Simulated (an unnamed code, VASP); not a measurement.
## One calculation of Na, two programs

```
CELL_PARAMETERS angstrom
-1.80145 1.80145 2.48150
1.80145 -1.80145 2.48150
1.80145 1.80145 -2.48150
ATOMIC_POSITIONS crystal
Na 0.00000 0.00000 0.00000
```

Alike in both runs: task single point; functional PBEsol; k mesh 16 × 16 × 16; occupations gaussian, width 0.15 eV; no spin polarisation.

|  | VASP | unnamed code |
| --- | --- | --- |
| version | VASP 6.6.1 | unnamed code |
| potentials or method | VASP PAW PBE potentials, release 64 (Na_pv) | scalar-relativistic, plane waves, PAW |
| plane-wave cutoff (eV) | 520 | 520 |
| valence electrons in the cell | 7 | 9 |

```csv
,VASP,unnamed code,unnamed code less VASP
gap on the k mesh at the Fermi level (eV),none,none,-
pressure (GPa),1.2,1.2,-0.03
```

VASP's potentials were made for PBE, not for PBEsol. A gap of «none» marks a metal or a gap that the smearing closes. VASP's potentials hold 7 valence electrons a cell and the unnamed code's 9, so a difference there can come from the potentials and not from the codes.

Run times:

|  | VASP | unnamed code |
| --- | --- | --- |
| wall time | not given | 5.9 s |
| run on | 1 core | 1 thread |
| processor | Intel Xeon 8259CL | Arm Neoverse V1 |
| launch command | `mpirun -np 1 vasp_std > vasp.out` | `dft run input.yaml --threads 1 --pin off --max-ram 2048MiB --backend cpu --events-out ev --progress --plain --runs-dir out` |

Each time is that of a single run on a shared host, so it is rough. A time includes anything else that the run computed. The unnamed code was a development build. These times show the scale of the cost.
